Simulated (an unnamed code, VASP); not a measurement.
## One calculation of WSe2, two programs

```xyz
6
Lattice="-3.2790 0.0000 0.0000 -1.6395 -2.8397 0.0000 -0.6831 -0.7099 14.0112" Properties=species:S:1:pos:R:3 pbc="T T T"
W     0.0000    0.0000   10.5084
W     0.0000    0.0000    3.5028
Se   -1.6395   -0.9466   12.1936
Se   -1.6395   -0.9466    5.1880
Se   -1.6395   -0.9466    1.8176
Se   -1.6395   -0.9466    8.8232
```

Alike in both runs: task single point; functional PBE; dispersion D3(BJ); k mesh 9 × 9 × 2; occupations gaussian, width 0.05 eV; no spin polarisation.

|  | VASP | unnamed code |
| --- | --- | --- |
| version | VASP 6.6.1 | unnamed code |
| potentials or method | VASP PAW PBE potentials, release 64 (W_sv, Se) | scalar-relativistic, plane waves, PAW |
| plane-wave cutoff (eV) | 520 | 420 |
| valence electrons in the cell | 52 | 92 |

```csv
,VASP,unnamed code,unnamed code less VASP
gap on the k mesh at the Fermi level (eV),1.36,1.36,+0.004
least direct gap on the mesh (eV),1.65,1.65,+0.004
pressure (GPa),0.1,-0.2,-0.30
"traceless stress, the component that is largest in VASP (GPa)",-0.24,-0.32,-0.085
rms of the force components (eV/Å),0.044,0.026,-0.0179
```

Atom by atom the forces differ by 0.023 eV/Å (rms over components). VASP's potentials hold 52 valence electrons a cell and the unnamed code's 92, so a difference there can come from the potentials and not from the codes.

Spin-orbit coupling is off throughout.

Cost of the runs:

- unnamed code: 57 s of wall time on 2 threads of an Arm Neoverse N1, started by `dft run input.yaml --threads 2 --pin off --max-ram 4096MiB --backend cpu --events-out ev --progress --plain --runs-dir out`.

Each time is that of a single run on a host shared with other jobs, which can slow it. A run may also have computed things that aren't shown. The unnamed code was a development build. These times show the scale of the cost.
